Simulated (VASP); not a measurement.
# Ni (Fm-3m) in VASP: notebook

Ni is run at these levels: r2SCAN; tasks: single point.

Program: VASP 6.6.1. These are calculated values, not measurements. Logs are shortened: lines on timing, memory, paths and dates and some standing lists are left out, and cuts for length are marked.

### 1 The cell of the first run

Symmetry: Fm-3m, No. 225, cubic system. The conventional cell has a = 3.532 Å, b = 3.532 Å, c = 3.532 Å, α = 90.00°, β = 90.00°, γ = 90.00°. Within 3.3 Å of Ni (site symmetry m-3m) lie 12 Ni at 2.50 Å.

### 2 Single point, r2SCAN

The input, POSCAR:

```
Ni
1.0
    0.0000000000      3.5317333300      3.5317333300
    1.7658666700      0.0000000000      1.7658666700
    1.7658666700      1.7658666700      0.0000000000
Ni
2
Direct
    0.0000000000      0.0000000000      0.0000000000
    0.5000000000      0.0000000000      0.0000000000
```

The input, INCAR.step1:

```
PREC = Accurate
ENCUT = 520
ISMEAR = -1
SIGMA = 0.05
LREAL = F
LASPH = T
NELM = 80
NBANDS = 17
GGA = PE
ALGO = Normal
EDIFF = 1E-4
LWAVE = T
LCHARG = F
```

The input, INCAR.step2:

```
PREC = Accurate
ENCUT = 520
EDIFF = 1E-6
ISMEAR = -1
SIGMA = 0.05
LREAL = F
LASPH = T
NELM = 80
ALGO = Normal
ISIF = 2
LWAVE = F
LCHARG = F
METAGGA = R2SCAN
LMIXTAU = T
NBANDS = 17
ISTART = 1
```

The input, KPOINTS:

```
regular mesh
0
Gamma
  7 14 14
```

Potentials or basis: VASP PAW PBE potentials, release 64 (Ni).

Command:

```bash
> cat potpaw_PBE.64/Ni/POTCAR > POTCAR
> cp INCAR.step1 INCAR
> mpirun -np 1 vasp_std > vasp.out
> cp INCAR.step2 INCAR
> mpirun -np 1 vasp_std > vasp.out
```

OUTCAR:

```text
PREC = Accurate
   ENCUT = 520
   EDIFF = 1E-6
   ISMEAR = -1
   LREAL = F
   LASPH = T
   NELM = 80
   ISIF = 2
   METAGGA = R2SCAN
   ISTART = 1

 ion  position               nearest neighbor table
   1  0.000  0.000  0.000-   2 2.50   2 2.50   2 2.50   2 2.50   2 2.50   2 2.50
   2  0.500  0.000  0.000-   1 2.50   1 2.50   1 2.50   1 2.50   1 2.50   1 2.50

  LATTYP: Found a trigonal (rhomboedric) cell.
 ALAT       =     4.3254722830
 COS(alpha) =     0.8333333325

  Lattice vectors:

 A1 = (   1.7658666700,  -1.7658666600,  -3.5317333300)
 A2 = (   3.5317333400,  -1.7658666600,  -1.7658666600)
 A3 = (   1.7658666700,  -3.5317333300,  -1.7658666600)

Analysis of symmetry for initial positions (statically):
=====================================================================
 Subroutine PRICEL returns following result:

  LATTYP: Found a face centered cubic cell.
 ALAT       =     3.5317333400

  Lattice vectors:

 A1 = (   0.0000000000,   1.7658666650,   1.7658666650)
 A2 = (   1.7658666700,   0.0000000000,   1.7658666700)
 A3 = (   1.7658666700,   1.7658666700,   0.0000000000)

   2 primitive cells build up your supercell.

 Routine SETGRP: Setting up the symmetry group for a
 trigonal (rhombohedral) supercell.

 Subroutine GETGRP returns: Found 12 space group operations
 (whereof 12 operations were pure point group operations)
 out of a pool of 12 trial point group operations.

The static configuration has the point symmetry D_3d.

Analysis of symmetry for dynamics (positions and initial velocities):
=====================================================================
 Subroutine PRICEL returns following result:

  LATTYP: Found a face centered cubic cell.
 ALAT       =     3.5317333400

  Lattice vectors:

 A1 = (   0.0000000000,   1.7658666650,   1.7658666650)
 A2 = (   1.7658666700,   0.0000000000,   1.7658666700)
 A3 = (   1.7658666700,   1.7658666700,   0.0000000000)

   2 primitive cells build up your supercell.

 Routine SETGRP: Setting up the symmetry group for a
 trigonal (rhombohedral) supercell.

 Subroutine GETGRP returns: Found 12 space group operations
 (whereof 12 operations were pure point group operations)
 out of a pool of 12 trial point group operations.

The dynamic configuration has the point symmetry D_3d.

 Subroutine INISYM returns: Found 12 space group operations
 (whereof 12 operations are pure point group operations),
 and found     2 'primitive' translations

----------------------------------------------------------------------------------------

                                     Primitive cell

  volume of cell :      11.0130

  direct lattice vectors                    reciprocal lattice vectors
     0.000000000  1.765866665  1.765866665    -0.283147086  0.283147086  0.283147086
     1.765866670  0.000000000  1.765866670     0.283147085 -0.283147085  0.283147085
     1.765866670  1.765866670  0.000000000     0.283147085  0.283147085 -0.283147085

  length of vectors
     2.497312587  2.497312594  2.497312594     0.490425139  0.490425137  0.490425137

  position of ions in fractional coordinates (direct lattice)
     0.000000000  0.000000000  0.000000000

  ion indices of the primitive-cell ions
   primitive index   ion index
                 1           1

----------------------------------------------------------------------------------------

 KPOINTS: regular mesh

Automatic generation of k-mesh.
 Grid dimensions read from file:
 generate k-points for:    7   14   14

 Generating k-lattice:

  Cartesian coordinates                     Fractional coordinates (reciprocal lattice)
    -0.020224792  0.020224792  0.020224792     0.142857143  0.000000000  0.000000000
     0.020224792 -0.020224792  0.020224792     0.000000000  0.071428571  0.000000000
     0.020224792  0.020224792 -0.020224792     0.000000000  0.000000000  0.071428571

  Length of vectors
     0.035030367  0.035030367  0.035030367

  Shift w.r.t. Gamma in fractional coordinates (k-lattice)
     0.000000000  0.000000000  0.000000000

 -----------------------------------------------------------------------------
|                                                                             |
|           W    W    AA    RRRRR   N    N  II  N    N   GGGG   !!!           |
|           W    W   A  A   R    R  NN   N  II  NN   N  G    G  !!!           |
|           W    W  A    A  R    R  N N  N  II  N N  N  G       !!!           |
|           W WW W  AAAAAA  RRRRR   N  N N  II  N  N N  G  GGG   !            |
|           WW  WW  A    A  R   R   N   NN  II  N   NN  G    G                |
|           W    W  A    A  R    R  N    N  II  N    N   GGGG   !!!           |
|                                                                             |
|     Your reciprocal lattice and k-lattice belong to different lattice       |
|     classes:                                                                |
|                                                                             |
|        The reciprocal lattice is rhombohedral (trigonal),                   |
|        whereas your k-lattice is body-centered cubic.                       |
|                                                                             |
|     Results are often still useful ...                                      |
|                                                                             |
 -----------------------------------------------------------------------------

 Subroutine IBZKPT returns following result:
 ===========================================

 Found    144 irreducible k-points:

 Following reciprocal coordinates:
            Coordinates               Weight
  0.000000  0.000000  0.000000      1.000000
  0.142857  0.000000  0.000000      2.000000
  0.285714  0.000000  0.000000      2.000000
  0.428571  0.000000  0.000000      2.000000
  0.000000  0.071429  0.000000      6.000000
  0.142857  0.071429  0.000000      6.000000
[... 16 lines left out ...]
 -0.428571  0.214286  0.000000      6.000000
 -0.285714  0.214286  0.000000      6.000000
 [... further k-points ...]
   k-points           NKPTS =    144   k-points in BZ     NKDIM =    144   number of bands    NBANDS=     17
   number of dos      NEDOS =    301   number of ions     NIONS =      2
   total plane-waves  NPLWV =  16000
   dimension x,y,z NGX =    40 NGY =   20 NGZ =   20
   dimension x,y,z NGXF=    80 NGYF=   40 NGZF=   40
   ions per type =               2
   NGX,Y,Z   is equivalent  to a cutoff of  13.31, 13.31, 13.31 a.u.
   NGXF,Y,Z  is equivalent  to a cutoff of  26.63, 26.63, 26.63 a.u.
 SYSTEM =  unknown system
   PREC   = accura    normal or accurate (medium, high low for compatibility)
   ISTART =      1    job   : 0-new  1-cont  2-samecut
   ICHARG =      0    charge: 1-file 2-atom 10-const
   ISPIN  =      1    spin polarized calculation?
   LNONCOLLINEAR =      F non collinear calculations
   LSORBIT =      F    spin-orbit coupling
   LASPH  =      T    aspherical Exc in radial PAW
   ENCUT  =  520.0 eV  38.22 Ry    6.18 a.u.   9.29  4.64  4.64*2*pi/ulx,y,z
   NELM   =     80;   NELMIN=  2; NELMDL=  0     # of ELM steps
   EDIFF  = 0.1E-05   stopping-criterion for ELM
   LREAL  =      F    real-space projection
   EDIFFG = 0.1E-04   stopping-criterion for IOM
   NSW    =      0    number of steps for IOM
   IBRION =     -1    ionic relax: 0-MD 1-quasi-New 2-CG
   NFREE  =      0    steps in history (QN), initial steepest desc. (CG)
   ISIF   =      2    stress and relaxation
   ISYM   =      2    0-nonsym 1-usesym 2-fastsym
   POTIM  = 0.5000    time-step for ionic-motion
   TEBEG  =    0.0;   TEEND  =   0.0 temperature during run
   PSTRESS=    0.0 pullay stress
   NELECT =      20.0000    total number of electrons
   NUPDOWN=      -1.0000    fix difference up-down
   EMIN   =  10.00;   EMAX   =-10.00  energy-range for DOS
   EFERMI =   0.00;   METHOD = LEGACY
   ISMEAR =    -1;   SIGMA  =   0.05  broadening in eV -4-tet -1-fermi 0-gaus
   EFERMI_NEDOS =   21; number of points for ismear=-14 and -15
   IALGO  =     38    algorithm
   IMIX   =      4    mixing-type and parameters
     AMIX     =   0.40;   BMIX     =  1.00
     AMIX_MAG =   1.60;   BMIX_MAG =  1.00
  volume/ion in A,a.u.               =      11.01        74.32
  Fermi-wavevector in a.u.,A,eV,Ry     =   1.585283  2.995751 34.193122  2.513124
  Thomas-Fermi vector in A             =   2.684772
   LORBIT       =      0    0 simple, 1 ext, 2 COOP (PROOUT), +10 PAW based schemes
   METAGGA = R2SCAN    functional components
   LHFCALC =     F    Hartree Fock is set to
   AEXX    =    0.0000 exact exchange contribution
   IVDW    =     0    specifies the selected vdW correction
   LEPSILON=     F    determine dielectric tensor
   LRPA    =     F    only Hartree local field effects (RPA)
 non-spin polarized calculation
  energy-cutoff  :      520.00
  volume of cell :       22.03
 maximum number of plane-waves:       609
 NGX is ok and might be reduce to    40
   NGX = 19   NGY =  9   NGZ =  9

 number of electron      20.0000020 magnetization

 Free energy of the ion-electron system (eV)
  ---------------------------------------------------
  ext. energy  EPLUGINS =         0.00000000
  ---------------------------------------------------
  free energy    TOTEN  =       -23.63572980 eV

  energy without entropy =      -23.57734163  energy(sigma->0) =      -23.60653572

 E-fermi :   8.7673     XC(G=0): -14.2718

 val. band max:        8.7655521904   @ k =  -0.4286   0.4286   0.0000
 cond. band min:       8.7703771547   @ k =  -0.1429   0.4286   0.0714
 fundamental gap:      0.0048249644
 Fermi energy:         8.7672936295

 k-point     1 :       0.0000    0.0000    0.0000
  band No.  band energies     occupation
      1      -0.2683      2.00000
      2       4.3289      2.00000
      3       6.8545      2.00000
      4       6.8545      2.00000
      5       6.9504      2.00000
      6       6.9504      2.00000
[... 9 lines left out ...]
     16      34.6921      0.00000
     17      34.6921      0.00000

 k-point     2 :       0.1429    0.0000    0.0000
  band No.  band energies     occupation
      1      -0.0628      2.00000
      2       4.2030      2.00000
      3       6.8874      2.00000
      4       6.8874      2.00000
      5       6.8948      2.00000
      6       6.9953      2.00000
[... 9 lines left out ...]
     16      34.7137      0.00000
     17      34.7138      0.00000

 k-point     3 :       0.2857    0.0000    0.0000
  band No.  band energies     occupation
      1       0.5393      2.00000
      2       3.6720      2.00000
      3       6.7530      2.00000
      4       6.9757      2.00000
      5       6.9757      2.00000
      6       6.9969      2.00000
[... 9 lines left out ...]
     16      34.4634      0.00000
     17      34.8324      0.00000

 k-point     4 :       0.4286    0.0000    0.0000
  band No.  band energies     occupation
      1       1.4855      2.00000
      2       2.6394      2.00000
      3       6.5865      2.00000
      4       6.6008      2.00000
      5       7.0850      2.00000
      6       7.0851      2.00000
[... 9 lines left out ...]
     16      33.9223      0.00000
     17      35.1213      0.00000

 k-point     5 :       0.0000    0.0714    0.0000
  band No.  band energies     occupation
      1      -0.0628      2.00000
      2       4.4356      2.00000
      3       6.7539      2.00000
      4       6.8948      2.00000
      5       6.9354      2.00000
      6       6.9953      2.00000
[... 9 lines left out ...]
     16      33.1268      0.00000
     17      33.4656      0.00000

 k-point     6 :       0.1429    0.0714    0.0000
  band No.  band energies     occupation
      1       0.0054      2.00000
      2       4.3988      2.00000
      3       6.7797      2.00000
      4       6.8499      2.00000
      5       6.9356      2.00000
      6       7.0263      2.00000
[... 9 lines left out ...]
     16      33.3665      0.00000
     17      34.0818      0.00000
[... 281 lines left out ...]
 k-point    21 :       0.2857    0.2143    0.0000
  band No.  band energies     occupation
      1       1.4965      2.00000
      2       5.1554      2.00000
      3       6.1954      2.00000
      4       6.3911      2.00000
      5       6.6482      2.00000
      6       7.2868      2.00000
[... 9 lines left out ...]
     16      31.0960      0.00000
     17      31.6735      0.00000

 k-point    22 :       0.4286    0.2143    0.0000
  band No.  band energies     occupation
      1       2.0293      2.00000
      2       4.7628      2.00000
      3       6.1841      2.00000
      4       6.2900      2.00000
      5       6.4881      2.00000
      6       7.3790      2.00000
[... 9 lines left out ...]
     16      30.2297      0.00000
     17      30.7962      0.00000

 k-point    23 :      -0.4286    0.2143    0.0000
  band No.  band energies     occupation
      1       2.8374      2.00000
      2       3.8796      2.00000
      3       5.9919      2.00000
      4       6.2260      2.00000
      5       6.7525      2.00000
      6       7.1908      2.00000
[... 9 lines left out ...]
     16      29.1835      0.00000
     17      29.8903      0.00000

 k-point    24 :      -0.2857    0.2143    0.0000
  band No.  band energies     occupation
      1       2.8634      2.00000
      2       3.7728      2.00000
      3       5.8710      2.00000
      4       6.3371      2.00000
      5       6.9735      2.00000
      6       6.9872      2.00000
[... 9 lines left out ...]
     16      28.3003      0.00000
     17      28.5771      0.00000

 [... further k-points ...]
[... 5 lines left out ...]
  --------------------------------------------------------------------------------------
  -------------------------------------------------------------------------------------
  Total       -1.5052634     -1.5052634     -1.5052634      0.0001461     -0.0001461      0.0001461
  in kB     -109.4937570   -109.4937567   -109.4937567      0.0106255     -0.0106254      0.0106255
  external PRESSURE =    -109.4937568 kB  Pullay stress =       0.0000000 kB

 VOLUME and BASIS-vectors are now :
 -----------------------------------------------------------------------------
  energy-cutoff  :      520.00
  volume of cell :       22.03
      direct lattice vectors                 reciprocal lattice vectors
     0.000000000  3.531733330  3.531733330    -0.141573543  0.141573543  0.141573543
     1.765866670  0.000000000  1.765866670     0.283147085 -0.283147085  0.283147085
     1.765866670  1.765866670  0.000000000     0.283147085  0.283147085 -0.283147085

 POSITION                                       TOTAL-FORCE (eV/Angst)
 -----------------------------------------------------------------------------------
      0.00000      0.00000      0.00000         0.000000     -0.000000     -0.000000
      0.00000      1.76587      1.76587        -0.000000      0.000000      0.000000
 -----------------------------------------------------------------------------------
    total drift:                               -0.000000     -0.000000     -0.000000

  FREE ENERGIE OF THE ION-ELECTRON SYSTEM (eV)
  ---------------------------------------------------
  free  energy   TOTEN  =       -23.6357298048 eV

  energy  without entropy=      -23.5773416280  energy(sigma->0) =      -23.60653572
```

It took 2.2 min on 1 thread of AMD EPYC 9R45 (Zen 5), shared host; peak memory 0.15 GiB.

What came out:

* Free energy: -23.6357 eV
* Pressure: -10.9 GPa
* Band gap on the k mesh: zero (bands 10 and 11 overlap by 0.84 eV)

Levels at points of the mesh, in eV from the Fermi level:
```
           k point  band 8  band 9  band 10  band 11  band 12  band 13
(0.00, 0.00, 0.00)   -0.81   -0.81    -0.09    -0.02    -0.02     6.30
(0.00, 0.50, 0.00)   -0.02   -0.02     0.20     0.20     2.76     6.30
```

Caveat: the cell stands under tension; the PAW data sets were made with another functional, which shifts forces and pressure a little; the run has no spin polarisation.

### 3 Single point, r2SCAN, collinear spin, ferromagnetic start

POSCAR is that of step 2.

The input, INCAR.step1:

```
SYSTEM = Ni
PREC = Accurate ; ENCUT = 520
ISMEAR = -1 ; SIGMA = 0.05
LREAL = .False. ; LASPH = .True.
NELM = 150 ; ISPIN = 2
MAGMOM = 2 2 ; LMAXMIX = 4
NBANDS = 21 ; GGA = PE
ALGO = Normal ; EDIFF = 1E-4
LWAVE = .True. ; LCHARG = .False.
```

The input, INCAR.step2:

```
SYSTEM = Ni
PREC = Accurate ; ENCUT = 520
EDIFF = 1E-6 ; ISMEAR = -1
SIGMA = 0.05 ; LREAL = .False.
LASPH = .True. ; NELM = 150
ALGO = Normal ; ISIF = 2
LWAVE = .False. ; LCHARG = .True.
ISPIN = 2 ; MAGMOM = 2 2
LORBIT = 11 ; LMAXMIX = 4
METAGGA = R2SCAN ; LMIXTAU = .True.
LELF = .True. ; LVHAR = .True.
NBANDS = 21 ; ISTART = 1
```

The input, KPOINTS:

```
Automatic mesh
0
Gamma
  7 14 14
  0 0 0
```

Potentials or basis: VASP PAW PBE potentials, release 64 (Ni).

Command:

```bash
> cat potpaw_PBE.64/Ni/POTCAR > POTCAR
> cp INCAR.step1 INCAR
> mpirun -np 1 vasp_std > vasp.out
> cp INCAR.step2 INCAR
> mpirun -np 1 vasp_std > vasp.out
```

Run time: 5.3 min. Hardware: 1 thread of AMD EPYC 9R45 (Zen 5), shared host; peak memory 0.2 GiB.

It converged, with:

- Free energy: -23.8713 eV
- Pressure: -8.5 GPa
- Net moment: 1.50 μB per cell
- Site moments: Ni +0.78 μB
- Valence electrons inside the program's atomic spheres: Ni 9.32

Levels at points of the mesh, in eV from the Fermi level:
Spin up:
| k point | band 9 | band 10 | band 11 | band 12 | band 13 | band 14 |
| --- | --- | --- | --- | --- | --- | --- |
| (0.00, 0.00, 0.00) | -1.67 | -1.10 | -1.10 | -0.39 | 5.52 | 22.87 |
| (0.00, 0.50, 0.00) | -1.04 | -0.98 | -0.39 | 2.46 | 5.52 | 9.22 |
Spin down:
```csv
k point,band 5,band 6,band 7,band 8,band 9,band 10,band 11,band 12,band 13,band 14
"(0.00, 0.00, 0.00)",-1.57,-1.57,-1.57,-0.90,-0.90,-0.62,0.18,0.18,6.24,22.75
"(0.00, 0.50, 0.00)",-1.92,-0.62,-0.17,0.18,0.18,0.55,0.55,2.20,6.24,9.57
```

Caveat: the cell stands under tension; the PAW data sets were made with another functional, which shifts forces and pressure a little.

### 4 Single point, r2SCAN, collinear spin, antiferromagnetic start

POSCAR is that of step 3.

The input, INCAR.step1:

```
PREC = Accurate
ENCUT = 520
ISMEAR = -1
SIGMA = 0.05
LREAL = F
LASPH = T
NELM = 150
ISPIN = 2
MAGMOM = 2 -2
LMAXMIX = 4
NBANDS = 21
GGA = PE
ALGO = Normal
EDIFF = 1E-4
LWAVE = T
LCHARG = F
```

The input, INCAR.step2:

```
PREC = Accurate
ENCUT = 520
EDIFF = 1E-7
ISMEAR = -1
SIGMA = 0.05
LREAL = F
LASPH = T
NELM = 150
ALGO = Normal
ISIF = 2
LWAVE = F
LCHARG = F
ISPIN = 2
MAGMOM = 2 -2
LORBIT = 11
LMAXMIX = 4
METAGGA = R2SCAN
LMIXTAU = T
NBANDS = 21
ISTART = 1
```

The input, KPOINTS:

```
regular mesh
0
Gamma
  7 14 14
```

Command:

```bash
> cat potpaw_PBE.64/Ni/POTCAR > POTCAR
> cp INCAR.step1 INCAR
> mpirun -np 1 vasp_std > vasp.out
> cp INCAR.step2 INCAR
> mpirun -np 1 vasp_std > vasp.out
```

It took 7.8 min on 1 thread of AMD EPYC 9R45 (Zen 5), shared host; peak memory 0.2 GiB.

It converged, with:

```
Free energy                                           : -23.6983 eV
Pressure                                              : -8.8 GPa
Band gap on the k mesh                                : zero (filled and empty bands overlap)
Net moment                                            : 0.00 μB per cell
Site moments                                          : Ni +0.55, -0.55 μB
Valence electrons inside the program's atomic spheres : Ni 9.33
```

Stress tensor (GPa, compression positive):
```
-8.80 -1.35 -1.35
-1.35 -8.80  1.35
-1.35  1.35 -8.80
```

Levels at points of the mesh, in eV from the Fermi level:
Spin up:
| k point | band 6 | band 7 | band 8 | band 9 | band 10 | band 11 | band 12 | band 13 | band 14 | band 15 |
| --- | --- | --- | --- | --- | --- | --- | --- | --- | --- | --- |
| (0.00, 0.00, 0.00) | -1.79 | -1.79 | -0.86 | -0.86 | -0.22 | -0.19 | -0.19 | 6.18 | 23.04 | 24.54 |
| (0.00, 0.50, 0.00) | -0.67 | -0.49 | -0.25 | -0.14 | 0.40 | 0.47 | 2.61 | 6.15 | 9.67 | 15.56 |
Spin down:
| k point | band 7 | band 8 | band 9 | band 10 | band 11 | band 12 | band 13 | band 14 |
| --- | --- | --- | --- | --- | --- | --- | --- | --- |
| (0.00, 0.00, 0.00) | -1.79 | -0.86 | -0.86 | -0.22 | -0.19 | -0.19 | 6.18 | 23.04 |
| (0.00, 0.50, 0.00) | -0.49 | -0.25 | -0.14 | 0.40 | 0.47 | 2.61 | 6.15 | 9.67 |

Caveat: the cell stands under tension; the antiferromagnetic order is the one typed at the start, and another may lie lower; the PAW data sets were made with another functional, which shifts forces and pressure a little.

[end of part 1 of 2]

The gap in the log of VASP goes by the Fermi energy; the results here count the filled bands.